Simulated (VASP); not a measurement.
# GaN (P6_3mc) in VASP: a series of runs, part 2 of 2

VASP 6.6.1.

**3. Relaxation of cell and atoms, PBE, target pressure 60 GPa, at which the enthalpy is minimised**

This run uses another cell than the first one, of 9.52 Å³/atom.

File INCAR:

```
  PREC = Accurate
  ENCUT = 600
  EDIFF = 1E-7
  ISMEAR = 0
  SIGMA = 0.02
  LREAL = False
  LASPH = True
  NELM = 80
  ALGO = Normal
  ISIF = 3
  LWAVE = False
  LCHARG = False
  GGA = PE
  IBRION = 2
  NSW = 70
  EDIFFG = -0.008
  PSTRESS = 600.0
```

File KPOINTS:

```
regular mesh
0
Gamma
  12 12 6
```

File POSCAR:

```
GaN
1.0
    2.9996183370      0.0000000000      0.0000000000
   -1.4998091685      2.5977456815      0.0000000000
    0.0000000000      0.0000000000      4.8890606059
Ga N
2 2
Direct
    0.6666666667      0.3333333333      0.4993425766
    0.3333333333      0.6666666667      0.9993425766
    0.6666666667      0.3333333333      0.8756574234
    0.3333333333      0.6666666667      0.3756574234
```

Potentials or basis: VASP PAW PBE potentials, release 64 (Ga_d, N).

Command:

```bash
> cat potpaw_PBE.64/Ga_d/POTCAR potpaw_PBE.64/N/POTCAR > POTCAR
> mpirun -np 1 vasp_std > vasp.out
```

Run time: 4.2 min. Hardware: 1 thread of Intel Xeon Platinum 8259CL at 2.50GHz (Skylake/Cascade Lake), shared host; peak memory 0.21 GiB.

It converged, with:

```
Free energy                                                : -22.8944 eV
Relaxed volume                                             : 9.45 Å³/atom
Relaxed cell                                               : a = 2.990 Å, b = 2.990 Å, c = 4.883 Å, α = 90.00°, β = 90.00°, γ = 120.00°
Space group after relaxing (to 0.1 Å)                      : P6_3mc (No. 186)
Energy change on relaxing (the run minimises the enthalpy) : +26.9 meV/atom
Ionic steps                                                : 7
Pressure after relaxing                                    : 60.0 GPa
Band gap on the k mesh                                     : 3.16 eV
```

The path:
```
step  energy change (eV)  largest force (eV/Å)  pressure (GPa)  volume (Å³)
   1              0.0000                0.0283           56.88        38.10
   2              0.3945                0.0143           67.99        37.08
   3              0.1077                0.0169           60.02        37.80
   4              0.1075                0.0058           60.00        37.80
   5              0.1073                0.0089           59.99        37.80
   6              0.1085                0.0217           60.00        37.80
   7              0.1076                0.0002           60.00        37.80
```

Final structure:
```
Ga N
1.0
     2.98986    0.00000    0.00000
    -1.49493    2.58929    0.00000
     0.00000    0.00000    4.88288
Ga N
2 2
Cartesian
  1.4949 0.8631 2.4402
  0.0000 1.7262 4.8817
  1.4949 0.8631 4.2737
  0.0000 1.7262 1.8323
```

Levels at points of the mesh, in eV from the valence-band top:
```
           k point  band 14  band 15  band 16  band 17  band 18  band 19  band 20  band 21  band 22
(0.00, 0.00, 0.00)    -1.29    -1.29    -0.10     0.00     0.00     3.16     5.56    10.24    11.02
(0.50, 0.00, 0.00)    -6.05    -5.15    -3.48    -2.84    -1.26     5.58     6.20     6.97    10.20
(0.00, 0.00, 0.50)    -4.25    -0.66    -0.66    -0.66    -0.66     5.47     5.47     9.46     9.46
(0.50, 0.00, 0.50)    -7.72    -2.46    -2.46    -2.37    -2.37     4.93     4.93     8.92     8.92
```

Caveat: the cell is relaxed towards a set pressure, so the run minimises the enthalpy, not the energy.

**4. Relaxation of cell and atoms, PBE, target pressure -3 GPa, at which the enthalpy is minimised**

This run uses another cell than the first one, of 12.10 Å³/atom.

File INCAR:

```
PREC = Accurate ; ENCUT = 600
EDIFF = 1E-7 ; ISMEAR = 0
SIGMA = 0.02 ; LREAL = False
LASPH = True ; NELM = 100
ALGO = Normal ; ISIF = 3
LWAVE = False ; LCHARG = False
GGA = PE ; IBRION = 2
NSW = 70 ; EDIFFG = -0.008
PSTRESS = -30.0
```

File KPOINTS:

```
Automatic mesh
0
Gamma
  12 12 6
```

File POSCAR:

```
GaN
1.0
    3.2489242420      0.0000000000      0.0000000000
   -1.6244621210      2.8136509285      0.0000000000
    0.0000000000      0.0000000000      5.2929441478
Ga N
2 2
Direct
    0.6666666667      0.3333333333      0.4991348646
    0.3333333333      0.6666666667      0.9991348646
    0.6666666667      0.3333333333      0.8758651354
    0.3333333333      0.6666666667      0.3758651354
```

Command:

```bash
> cat potpaw_PBE.64/Ga_d/POTCAR potpaw_PBE.64/N/POTCAR > POTCAR
> mpirun -np 1 vasp_std > vasp.out
```

Run time: 2.5 min. Hardware: 1 thread of AMD EPYC 9R45 (Zen 5), shared host; peak memory 0.21 GiB.

Results (log left out):

```yaml
Free_energy: -24.3246 eV
Relaxed_volume: 11.97 Å³/atom
Relaxed_cell: a = 3.238 Å, b = 3.238 Å, c = 5.275 Å, α = 90.00°, β = 90.00°, γ = 120.00°
Space_group_after_relaxing_to_0.1_Å: P6_3mc (No. 186)
Energy_change_on_relaxing_the_run_minimises_the_enthalpy: -3.0 meV/atom
Ionic_steps: 3
Pressure_after_relaxing: -3.0 GPa
Band_gap_on_the_k_mesh: 1.60 eV
```

The path:
```csv
step,energy change (eV),largest force (eV/Å),pressure (GPa),volume (Å³)
1,0.0000,0.0043,-4.61,48.38
2,-0.0172,0.0046,-1.85,47.54
3,-0.0119,0.0008,-2.97,47.88
```

Final structure:
```xyz
4
Lattice="3.2375 0.0000 0.0000 -1.6188 2.8038 0.0000 0.0000 0.0000 5.2751" Properties=species:S:1:pos:R:3 pbc="T T T"
Ga    1.6188    0.9346    2.6329
Ga    0.0000    1.8692    5.2705
N     1.6188    0.9346    4.6204
N     0.0000    1.8692    1.9829
```

Levels at points of the mesh, in eV from the valence-band top:
```
           k point  band 16  band 17  band 18  band 19  band 20  band 21
(0.00, 0.00, 0.00)    -0.03     0.00     0.00     1.60     3.95     8.92
(0.50, 0.00, 0.00)    -2.58    -2.06    -0.94     4.93     5.26     5.94
(0.00, 0.00, 0.50)    -0.50    -0.50    -0.50     3.95     3.95     8.22
(0.50, 0.00, 0.50)    -1.83    -1.79    -1.79     4.25     4.25     7.46
```

Caveat: the cell is relaxed towards a set pressure, so the run minimises the enthalpy, not the energy.

**5. Relaxation of cell and atoms, PBE, target pressure 30 GPa, at which the enthalpy is minimised**

This run uses another cell than the first one, of 10.29 Å³/atom.

File INCAR:

```
SYSTEM = GaN
PREC = Accurate
ENCUT = 600
EDIFF = 1E-7
ISMEAR = 0
SIGMA = 0.02
LREAL = .FALSE.
LASPH = .TRUE.
NELM = 100
ALGO = Normal
ISIF = 3
LWAVE = .FALSE.
LCHARG = .FALSE.
GGA = PE
IBRION = 2
NSW = 70
EDIFFG = -0.008
PSTRESS = 300.0
```

File KPOINTS:

```
Automatic mesh
0
G
  12 12 6
  0 0 0
```

File POSCAR:

```
GaN
1.0
    3.0779932789      0.0000000000      0.0000000000
   -1.5389966395      2.6656203722      0.0000000000
    0.0000000000      0.0000000000      5.0150132631
Ga N
2 2
Direct
    0.6666666667      0.3333333333      0.4992406595
    0.3333333333      0.6666666667      0.9992406595
    0.6666666667      0.3333333333      0.8757593405
    0.3333333333      0.6666666667      0.3757593405
```

Command:

```bash
> cat potpaw_PBE.64/Ga_d/POTCAR potpaw_PBE.64/N/POTCAR > POTCAR
> mpirun -np 1 vasp_std > vasp.out
```

Wall time 2.9 min (1 thread of Oxide Virtual Turin-like, shared host); peak memory 0.2 GiB.

Results (log left out):

```
Free energy                                                : -23.8398 eV
Relaxed volume                                             : 10.31 Å³/atom
Relaxed cell                                               : a = 3.080 Å, b = 3.080 Å, c = 5.018 Å, α = 90.00°, β = 90.00°, γ = 120.00°
Space group after relaxing (to 0.1 Å)                      : P6_3mc (No. 186)
Energy change on relaxing (the run minimises the enthalpy) : -3.8 meV/atom
Ionic steps                                                : 3
Pressure after relaxing                                    : 30.0 GPa
Largest force after relaxing                               : 0.007 eV/Å
Band gap on the k mesh                                     : 2.60 eV
```

Forces in eV/Å, atoms in the order of the input:
```
Ga   0.000  0.000  0.007
Ga   0.000  0.000  0.007
N    0.000  0.000 -0.007
N    0.000  0.000 -0.007
```

Stress tensor (GPa, compression positive):
```
29.98  0.00  0.00
 0.00 29.98  0.00
 0.00  0.00 30.11
```

Step by step:
```csv
step,energy change (eV),largest force (eV/Å),pressure (GPa),volume (Å³)
1,0.0000,0.0161,30.56,41.15
2,-0.0400,0.0085,29.07,41.36
3,-0.0151,0.0069,30.03,41.23
```

Final structure:
```yaml
crystal:
  lattice:
    - [3.07996, 0.00000, 0.00000]
    - [-1.53998, 2.66732, 0.00000]
    - [0.00000, 0.00000, 5.01834]
  atoms:
    - { symbol: Ga, position: [0.66667, 0.33333, 0.49930] }
    - { symbol: Ga, position: [0.33333, 0.66667, 0.99930] }
    - { symbol: N, position: [0.66667, 0.33333, 0.87570] }
    - { symbol: N, position: [0.33333, 0.66667, 0.37570] }
```

Levels at points of the mesh, in eV from the valence-band top:
| k point | band 14 | band 15 | band 16 | band 17 | band 18 | band 19 | band 20 | band 21 | band 22 |
| --- | --- | --- | --- | --- | --- | --- | --- | --- | --- |
| (0.00, 0.00, 0.00) | -1.17 | -1.17 | -0.06 | 0.00 | 0.00 | 2.60 | 4.94 | 9.78 | 10.49 |
| (0.50, 0.00, 0.00) | -5.68 | -4.69 | -3.12 | -2.52 | -1.13 | 5.35 | 6.05 | 6.44 | 9.46 |
| (0.00, 0.00, 0.50) | -4.04 | -0.60 | -0.60 | -0.60 | -0.60 | 4.91 | 4.91 | 9.01 | 9.01 |
| (0.50, 0.00, 0.50) | -7.18 | -2.21 | -2.21 | -2.12 | -2.12 | 4.71 | 4.71 | 8.41 | 8.41 |

Caveat: the cell is relaxed towards a set pressure, so the run minimises the enthalpy, not the energy.

**6. Overview**

```csv
task,cell,cutoff (eV),gap on the mesh (eV),pressure (GPa)
single point,"a = 3.238, b = 3.238, c = 5.276 Å, angles 90.0, 90.0, 120.0°, 4 atoms, atomic positions A",520,1.59,-2.8
relaxation of cell and atoms,"relaxed to 60 GPa from a = 3.000, b = 3.000, c = 4.889 Å, angles 90.0, 90.0, 120.0°, 4 atoms, atomic positions B",600,3.16,60.0
relaxation of cell and atoms,"relaxed to -3 GPa from a = 3.249, b = 3.249, c = 5.293 Å, angles 90.0, 90.0, 120.0°, 4 atoms, atomic positions A",600,1.60,-3.0
relaxation of cell and atoms,"relaxed to 30 GPa from a = 3.078, b = 3.078, c = 5.015 Å, angles 90.0, 90.0, 120.0°, 4 atoms, atomic positions C",600,2.60,30.0
```

Alike in all rows: level PBE; potentials or basis VASP PAW PBE potentials, release 64 (Ga_d, N); no spin polarisation; k mesh 12 × 12 × 6; smearing gaussian 0.02 eV.

Caveats: the cell is relaxed towards a set pressure, so the run minimises the enthalpy, not the energy (at least some runs).

Absolute energies hang on the potentials; compare differences alone.
